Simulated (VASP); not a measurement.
# Al4FeCo3 (P4/mmm) in VASP: relaxation of cell and atoms with PBE

Aim: the relaxation of cell and atoms of Al4FeCo3 with PBE.

All numbers are computed with VASP 6.6.1; they aren't measurements. Logs are shortened: lines on timing, memory, paths and dates and some standing lists are left out, and cuts for length are marked.

## 1. The cell of the first run

Symmetry: P4/mmm, No. 123, tetragonal system. The conventional cell has a = 5.714 Å, b = 5.714 Å, c = 2.852 Å, α = 90.00°, β = 90.00°, γ = 90.00°. Within 3.2 Å of Al (site symmetry m2m) lie 2 Fe at 2.46 Å and 6 Co at 2.47 to 2.49 Å and 6 Al at 2.83 to 2.89 Å. Fe (site symmetry 4/mmm) has 8 Al at 2.46 Å and 2 Fe at 2.85 Å and 4 Co at 2.86 Å within 3.2 Å. Co (site symmetry mmm) has 8 Al at 2.47 Å and 4 Co at 2.85 to 2.86 Å and 2 Fe at 2.86 Å within 3.3 Å. Co (site symmetry 4/mmm) has 8 Al at 2.49 Å and 6 Co at 2.85 to 2.86 Å within 3.3 Å.

## 2. Relaxation of cell and atoms, PBE

Input file INCAR:

```
SYSTEM = Al4FeCo3
ALGO = Normal
EDIFF = 1E-7
EDIFFG = -0.01
ENCUT = 600
GGA = PE
GGA_COMPAT = .FALSE.
IBRION = 2
ISIF = 3
ISMEAR = 0
LASPH = .TRUE.
LCHARG = .FALSE.
LREAL = .FALSE.
LWAVE = .FALSE.
NELM = 120
NELMIN = 4
NSW = 100
PREC = Accurate
SIGMA = 0.1
```

Input file KPOINTS:

```
k-points
0
G
  8 8 14
  0 0 0
```

Input file POSCAR:

```
Al4FeCo3
1.0
    5.7136676943      0.0000000000      0.0000000000
    0.0000000000      5.7136676943      0.0000000000
    0.0000000000      0.0000000000      2.8518884246
Al Fe Co
4 1 3
Direct
    0.7526189475      0.7526189475      0.0000000000
    0.7526189475      0.2473810525      0.0000000000
    0.2473810525      0.7526189475      0.0000000000
    0.2473810525      0.2473810525      0.0000000000
    0.0000000000      0.0000000000      0.5000000000
    0.0000000000      0.5000000000      0.5000000000
    0.5000000000      0.0000000000      0.5000000000
    0.5000000000      0.5000000000      0.5000000000
```

Potentials or basis: VASP PAW PBE potentials, release 64 (Al, Fe, Co).

The run is started by

```sh
$ cat potpaw_PBE.64/Al/POTCAR potpaw_PBE.64/Fe/POTCAR potpaw_PBE.64/Co/POTCAR > POTCAR
$ mpirun -np 1 vasp_std > vasp.out
```

OUTCAR:

```text
SYSTEM = Al4FeCo3
   EDIFF = 1E-7
   EDIFFG = -0.01
   ENCUT = 600
   GGA = PE
   IBRION = 2
   ISIF = 3
   ISMEAR = 0
   LASPH = .TRUE.
   LREAL = .FALSE.
   NELM = 120
   NELMIN = 4
   NSW = 100
   PREC = Accurate

 ion  position               nearest neighbor table
   1  0.753  0.753  0.000-   5 2.46   5 2.46   7 2.47   6 2.47   6 2.47   7 2.47   8 2.49   8 2.49
                             2 2.83   3 2.83   2 2.89   3 2.89
   2  0.753  0.247  0.000-   5 2.46   5 2.46   7 2.47   6 2.47   6 2.47   7 2.47   8 2.49   8 2.49
                             1 2.83   4 2.83   1 2.89   4 2.89
   3  0.247  0.753  0.000-   5 2.46   5 2.46   7 2.47   6 2.47   6 2.47   7 2.47   8 2.49   8 2.49
                             1 2.83   4 2.83   1 2.89   4 2.89
   4  0.247  0.247  0.000-   5 2.46   5 2.46   7 2.47   6 2.47   6 2.47   7 2.47   8 2.49   8 2.49
                             2 2.83   3 2.83   2 2.89   3 2.89
   5  0.000  0.000  0.500-   1 2.46   2 2.46   3 2.46   4 2.46   1 2.46   2 2.46   3 2.46   4 2.46
                             6 2.86   7 2.86   6 2.86   7 2.86
   6  0.000  0.500  0.500-   1 2.47   2 2.47   3 2.47   4 2.47   1 2.47   2 2.47   3 2.47   4 2.47
                             5 2.86   8 2.86   5 2.86   8 2.86
   7  0.500  0.000  0.500-   1 2.47   2 2.47   3 2.47   4 2.47   1 2.47   2 2.47   3 2.47   4 2.47
                             5 2.86   8 2.86   8 2.86   5 2.86
   8  0.500  0.500  0.500-   1 2.49   2 2.49   3 2.49   4 2.49   1 2.49   2 2.49   3 2.49   4 2.49
                             6 2.86   7 2.86   7 2.86   6 2.86

  LATTYP: Found a simple tetragonal cell.
 ALAT       =     5.7136676943
 C/A-ratio  =     0.4991344574

  Lattice vectors:

 A1 = (   5.7136676943,   0.0000000000,   0.0000000000)
 A2 = (   0.0000000000,   5.7136676943,   0.0000000000)
 A3 = (   0.0000000000,   0.0000000000,   2.8518884246)

Analysis of symmetry for initial positions (statically):
=====================================================================
 Subroutine PRICEL returns:
 Original cell was already a primitive cell.

 Routine SETGRP: Setting up the symmetry group for a
 simple tetragonal supercell.

 Subroutine GETGRP returns: Found 16 space group operations
 (whereof 16 operations were pure point group operations)
 out of a pool of 16 trial point group operations.

The static configuration has the point symmetry D_4h.

Analysis of symmetry for dynamics (positions and initial velocities):
=====================================================================
 Subroutine PRICEL returns:
 Original cell was already a primitive cell.

 Routine SETGRP: Setting up the symmetry group for a
 simple tetragonal supercell.

 Subroutine GETGRP returns: Found 16 space group operations
 (whereof 16 operations were pure point group operations)
 out of a pool of 16 trial point group operations.

The dynamic configuration has the point symmetry D_4h.

 Subroutine INISYM returns: Found 16 space group operations
 (whereof 16 operations are pure point group operations),
 and found     1 'primitive' translations

----------------------------------------------------------------------------------------

                                     Primitive cell

  volume of cell :      93.1027

  direct lattice vectors                    reciprocal lattice vectors
     5.713667694  0.000000000  0.000000000     0.175018929  0.000000000  0.000000000
     0.000000000  5.713667694  0.000000000     0.000000000  0.175018929  0.000000000
     0.000000000  0.000000000  2.851888425     0.000000000  0.000000000  0.350644854

  length of vectors
     5.713667694  5.713667694  2.851888425     0.175018929  0.175018929  0.350644854

  position of ions in fractional coordinates (direct lattice)
     0.752618947  0.752618947  0.000000000
     0.752618947  0.247381053  0.000000000
     0.247381053  0.752618947  0.000000000
     0.247381053  0.247381053  0.000000000
     0.000000000  0.000000000  0.500000000
     0.000000000  0.500000000  0.500000000
     0.500000000  0.000000000  0.500000000
     0.500000000  0.500000000  0.500000000

  ion indices of the primitive-cell ions
   primitive index   ion index
                 1           1
                 2           2
                 3           3
                 4           4
                 5           5
                 6           6
                 7           7
                 8           8

----------------------------------------------------------------------------------------

 KPOINTS: k-points

Automatic generation of k-mesh.
 Grid dimensions read from file:
 generate k-points for:    8    8   14

 Generating k-lattice:

  Cartesian coordinates                     Fractional coordinates (reciprocal lattice)
     0.021877366  0.000000000  0.000000000     0.125000000  0.000000000  0.000000000
     0.000000000  0.021877366  0.000000000     0.000000000  0.125000000  0.000000000
     0.000000000  0.000000000  0.025046061     0.000000000  0.000000000  0.071428571

  Length of vectors
     0.021877366  0.021877366  0.025046061

  Shift w.r.t. Gamma in fractional coordinates (k-lattice)
     0.000000000  0.000000000  0.000000000

 Subroutine IBZKPT returns following result:
 ===========================================

 Found    120 irreducible k-points:

 Following reciprocal coordinates:
            Coordinates               Weight
  0.000000  0.000000  0.000000      1.000000
  0.125000  0.000000  0.000000      4.000000
  0.250000  0.000000  0.000000      4.000000
  0.375000  0.000000  0.000000      4.000000
  0.500000  0.000000  0.000000      2.000000
  0.125000  0.125000  0.000000      4.000000
[... 16 lines left out ...]
  0.375000  0.125000  0.071429     16.000000
  0.500000  0.125000  0.071429      8.000000
 [... further k-points ...]
   k-points           NKPTS =    120   k-points in BZ     NKDIM =    120   number of bands    NBANDS=     28
   number of dos      NEDOS =    301   number of ions     NIONS =      8
   total plane-waves  NPLWV =  55296
   dimension x,y,z NGX =    48 NGY =   48 NGZ =   24
   dimension x,y,z NGXF=    96 NGYF=   96 NGZF=   48
   ions per type =               4   1   3
   NGX,Y,Z   is equivalent  to a cutoff of  13.97, 13.97, 13.99 a.u.
   NGXF,Y,Z  is equivalent  to a cutoff of  27.93, 27.93, 27.98 a.u.
 SYSTEM =  Al4FeCo3
   PREC   = accura    normal or accurate (medium, high low for compatibility)
   ISTART =      0    job   : 0-new  1-cont  2-samecut
   ICHARG =      2    charge: 1-file 2-atom 10-const
   ISPIN  =      1    spin polarized calculation?
   LNONCOLLINEAR =      F non collinear calculations
   LSORBIT =      F    spin-orbit coupling
   LASPH  =      T    aspherical Exc in radial PAW
   ENCUT  =  600.0 eV  44.10 Ry    6.64 a.u.  11.41 11.41  5.70*2*pi/ulx,y,z
   NELM   =    120;   NELMIN=  4; NELMDL= -5     # of ELM steps
   EDIFF  = 0.1E-06   stopping-criterion for ELM
   LREAL  =      F    real-space projection
   EDIFFG = -.1E-01   stopping-criterion for IOM
   NSW    =    100    number of steps for IOM
   IBRION =      2    ionic relax: 0-MD 1-quasi-New 2-CG
   NFREE  =      1    steps in history (QN), initial steepest desc. (CG)
   ISIF   =      3    stress and relaxation
   ISYM   =      2    0-nonsym 1-usesym 2-fastsym
   POTIM  = 0.5000    time-step for ionic-motion
   TEBEG  =    0.0;   TEEND  =   0.0 temperature during run
   PSTRESS=    0.0 pullay stress
   NELECT =      47.0000    total number of electrons
   NUPDOWN=      -1.0000    fix difference up-down
   EMIN   =  10.00;   EMAX   =-10.00  energy-range for DOS
   EFERMI =   0.00;   METHOD = LEGACY
   ISMEAR =     0;   SIGMA  =   0.10  broadening in eV -4-tet -1-fermi 0-gaus
   EFERMI_NEDOS =   21; number of points for ismear=-14 and -15
   IALGO  =     38    algorithm
   IMIX   =      4    mixing-type and parameters
     AMIX     =   0.40;   BMIX     =  1.00
     AMIX_MAG =   1.60;   BMIX_MAG =  1.00
  volume/ion in A,a.u.               =      11.64        78.54
  Fermi-wavevector in a.u.,A,eV,Ry     =   1.303527  2.463308 23.118775  1.699182
  Thomas-Fermi vector in A             =   2.434523
   LORBIT       =      0    0 simple, 1 ext, 2 COOP (PROOUT), +10 PAW based schemes
   GGA     = PE    functional components
   LHFCALC =     F    Hartree Fock is set to
   AEXX    =    0.0000 exact exchange contribution
   IVDW    =     0    specifies the selected vdW correction
   LEPSILON=     F    determine dielectric tensor
   LRPA    =     F    only Hartree local field effects (RPA)
 conjugate gradient relaxation of ions
 non-spin polarized calculation
 Gauss-broadening in eV      SIGMA  =   0.10
  energy-cutoff  :      600.00
  volume of cell :       93.10
 maximum number of plane-waves:      3143
 NGX is ok and might be reduce to    48
   NGX = 23   NGY = 23   NGZ = 11

--------------------------------------- Ionic step        1  -------------------------------------------

 number of electron      46.9999989 magnetization

 Free energy of the ion-electron system (eV)
  ---------------------------------------------------
  ext. energy  EPLUGINS =         0.00000000
  ---------------------------------------------------
  free energy    TOTEN  =       -48.71558273 eV

  energy without entropy =      -48.69294253  energy(sigma->0) =      -48.70426263

------------------------ aborting loop because EDIFF is reached ----------------------------------------

  FORCE on cell =-STRESS in cart. coord.  units (eV):
  Direction    XX          YY          ZZ          XY          YZ          ZX
  --------------------------------------------------------------------------------------
  -------------------------------------------------------------------------------------
  Total       -0.1481167     -0.1481167      0.1922641      0.0000000      0.0000000      0.0000000
  in kB       -2.5488957     -2.5488957      3.3086155      0.0000000      0.0000000      0.0000000
  external PRESSURE =      -0.5963919 kB  Pullay stress =       0.0000000 kB
[... 69 lines left out ...]
  energy  without entropy=      -48.6933899321  energy(sigma->0) =      -48.70466691

--------------------------------------- Ionic step        3  -------------------------------------------

 number of electron      46.9999989 magnetization

 Free energy of the ion-electron system (eV)
  ---------------------------------------------------
  ext. energy  EPLUGINS =         0.00000000
  ---------------------------------------------------
  free energy    TOTEN  =       -48.71597201 eV

  energy without entropy =      -48.69344849  energy(sigma->0) =      -48.70471025

 E-fermi :   9.7095     XC(G=0): -12.2418

 val. band max:        9.7079125421   @ k =   0.1250   0.1250   0.5000
 cond. band min:       9.7096477903   @ k =   0.5000   0.0000   0.0000
 fundamental gap:      0.0017352482
 Fermi energy:         9.7095391190

 k-point     1 :       0.0000    0.0000    0.0000
  band No.  band energies     occupation
      1      -0.9711      2.00000
      2       3.2957      2.00000
      3       3.2957      2.00000
      4       3.4084      2.00000
      5       3.5475      2.00000
      6       4.8052      2.00000
[... 733 lines left out ...]
     27      11.7168      0.00000
     28      11.9375      0.00000

 [... further k-points ...]

------------------------ aborting loop because EDIFF is reached ----------------------------------------

  FORCE on cell =-STRESS in cart. coord.  units (eV):
  Direction    XX          YY          ZZ          XY          YZ          ZX
  --------------------------------------------------------------------------------------
  -------------------------------------------------------------------------------------
  Total        0.0373344      0.0373344      0.0692323      0.0000000      0.0000000      0.0000000
  in kB        0.6430170      0.6430170      1.1924015      0.0000000      0.0000000      0.0000000
  external PRESSURE =       0.8261452 kB  Pullay stress =       0.0000000 kB
[... 23 lines left out ...]
  FREE ENERGIE OF THE ION-ELECTRON SYSTEM (eV)
  ---------------------------------------------------
  free  energy   TOTEN  =       -48.7159720146 eV

  energy  without entropy=      -48.6934484876  energy(sigma->0) =      -48.70471025

 reached required accuracy - stopping structural energy minimisation
```

It took 10 min on 1 thread of AMD EPYC 9R45 (Zen 5), shared host; peak memory 0.49 GiB.

Results:

- Free energy: -48.7160 eV
- Relaxed volume: 11.63 Å³/atom
- Relaxed cell: a = 5.707 Å, b = 5.707 Å, c = 2.856 Å, α = 90.00°, β = 90.00°, γ = 90.00°
- Space group after relaxing (to 0.1 Å): P4/mmm (No. 123)
- Energy gained by relaxing: 0.0 meV/atom
- Ionic steps: 3
- Pressure after relaxing: 0.1 GPa
- Band gap on the k mesh: zero (an odd number of electrons rules out a gap without spin polarisation)

Step by step:
| step | energy change (eV) | largest force (eV/Å) | pressure (GPa) | volume (Å³) |
| --- | --- | --- | --- | --- |
| 1 | 0.0000 | 0.0202 | -0.06 | 93.10 |
| 2 | -0.0004 | 0.0045 | 0.05 | 93.04 |
| 3 | -0.0004 | 0.0008 | 0.08 | 93.02 |

Final structure:
```
Al Fe Co
1.0
     5.70684    0.00000    0.00000
     0.00000    5.70684    0.00000
     0.00000    0.00000    2.85631
Al Fe Co
4 1 3
Direct
  0.75246 0.75246 0.00000
  0.75246 0.24754 0.00000
  0.24754 0.75246 0.00000
  0.24754 0.24754 0.00000
  0.00000 0.00000 0.50000
  0.00000 0.50000 0.50000
  0.50000 0.00000 0.50000
  0.50000 0.50000 0.50000
```

Caveat: the run has no spin polarisation.
